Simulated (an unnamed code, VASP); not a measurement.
## Si: VASP beside the unnamed code

```
Si
1.0
     2.66502    0.00000    0.00000
    -1.33251    2.30797    0.00000
     0.00000    0.00000    2.42685
Si
1
Direct
  0.00000 0.00000 0.00000
```

Alike in both runs: task single point; functional r2SCAN; k mesh 30 × 30 × 26; occupations gaussian, width 0.15 eV; no spin polarisation.

```csv
,VASP,unnamed code
version,VASP 6.6.1,unnamed code
potentials or method,"VASP PAW PBE potentials, release 64 (Si)","scalar-relativistic, plane waves, PAW"
plane-wave cutoff (eV),520,500
valence electrons in the cell,4,4
```

The unnamed code gave:

```
gap on the k mesh at the Fermi level (eV)                     : none
pressure (GPa)                                                : 0.7
traceless stress, the component that is largest in VASP (GPa) : 4.64
```

Q: Estimate VASP's values.

A: gap on the k mesh at the Fermi level (eV): none; pressure (GPa): 0.6; traceless stress, the component that is largest in VASP (GPa): 4.54.

VASP's potentials were made for PBE, not for r2SCAN. A gap of «none» marks a metal or a gap that the smearing closes. With one functional, cell and mesh, what is left measures potentials, basis and numerics.

Run times:

|  | VASP | unnamed code |
| --- | --- | --- |
| wall time | not given | 9.6 s |
| run on | 1 core | 1 thread |
| processor | AMD EPYC 7R43 (Zen 3) | Intel Xeon Platinum 8488C (Sapphire Rapids) |
| launch command | `mpirun -np 1 vasp_std > vasp.out` | `dft run input.yaml --threads 1 --pin off --max-ram 2560MiB --backend cpu --events-out ev --progress --plain --runs-dir out` |

Each run was timed once on a shared host, so it is rough. A run may also have computed things that aren't shown. The unnamed code was a development build.
